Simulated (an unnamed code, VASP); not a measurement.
Two plane-wave programs on Ge

The input POSCAR:

```
Ge
1.0
    0.0000000000      2.9174740759      2.6840761498
    2.9174740759      0.0000000000      2.6840761498
    2.9174740759      2.9174740759      0.0000000000
Ge
2
Direct
    0.5000000000      0.5000000000      0.5000000000
    0.7500000000      0.7500000000      0.7500000000
```

The input INCAR.step1:

```
  PREC = Accurate
  ENCUT = 520
  ISMEAR = 0
  SIGMA = 0.03
  LREAL = F
  LASPH = T
  NELM = 60
  NBANDS = 21
  GGA = PE
  ALGO = Normal
  EDIFF = 1E-4
  LWAVE = T
  LCHARG = F
```

File INCAR.step2:

```
  PREC = Accurate
  ENCUT = 520
  EDIFF = 1E-7
  ISMEAR = 0
  SIGMA = 0.03
  LREAL = F
  LASPH = T
  NELM = 60
  ALGO = Normal
  ISIF = 2
  LWAVE = F
  LCHARG = F
  METAGGA = R2SCAN
  LMIXTAU = T
  NBANDS = 21
  ISTART = 1
```

Contents of KPOINTS:

```
regular mesh
0
Gamma
  12 12 12
```

Input for the unnamed code:

```yaml
crystal:
  lattice:
    - [0.0, 2.9174740759, 2.6840761498]
    - [2.9174740759, 0.0, 2.6840761498]
    - [2.9174740759, 2.9174740759, 0.0]
  atoms:
    - { symbol: Ge, position: [0.5, 0.5, 0.5] }
    - { symbol: Ge, position: [0.75, 0.75, 0.75] }
basis:
  ecutwfc: 500
kpoints:
  mp_grid: { grid: [12, 12, 12] }
hamiltonian:
  xc: r2scan
scf:
  occupations: { method: gaussian, width: 0.03 }
output:
  forces: true
  stress: true
  eigenvalues: true
```

Alike in both runs: task single point; functional r2SCAN; k mesh 12 × 12 × 12; occupations gaussian, width 0.03 eV; no spin polarisation.

|  | VASP | unnamed code |
| --- | --- | --- |
| version | VASP 6.6.1 | unnamed code |
| potentials or method | VASP PAW PBE potentials, release 64 (Ge_d) | scalar-relativistic, plane waves, PAW |
| plane-wave cutoff (eV) | 520 | 500 |
| valence electrons in the cell | 28 | 28 |

The unnamed code gave:

| Item | Value |
| --- | --- |
| gap on the k mesh at the Fermi level (eV) | none |
| pressure (GPa) | -0.1 |
| traceless stress, the component that is largest in VASP (GPa) | 3.89 |

Task: What did VASP give for the same quantities?

Result: gap on the k mesh at the Fermi level (eV): none; pressure (GPa): 0.0; traceless stress, the component that is largest in VASP (GPa): 3.86.

VASP's potentials were made for PBE, not for r2SCAN. A gap of «none» marks a metal or a gap that the smearing closes. With one functional, cell and mesh, what is left measures potentials, basis and numerics.

Time and hardware:

|  | unnamed code | VASP |
| --- | --- | --- |
| wall time | 23 s | not given |
| run on | 1 thread | 1 core |
| processor | Intel Xeon at 2.5 GHz (Skylake/Cascade Lake) | Intel Xeon Platinum 8259CL (Skylake/Cascade Lake) |
| launch command | `dft run input.yaml --threads 1 --pin off --max-ram 2560MiB --backend cpu --events-out ev --progress --plain --runs-dir out` | `mpirun -np 1 vasp_std > vasp.out` |

Each run was timed once on a shared host, so it is rough. A time includes anything else that the run computed. The unnamed code was a development build. These times show the scale of the cost.
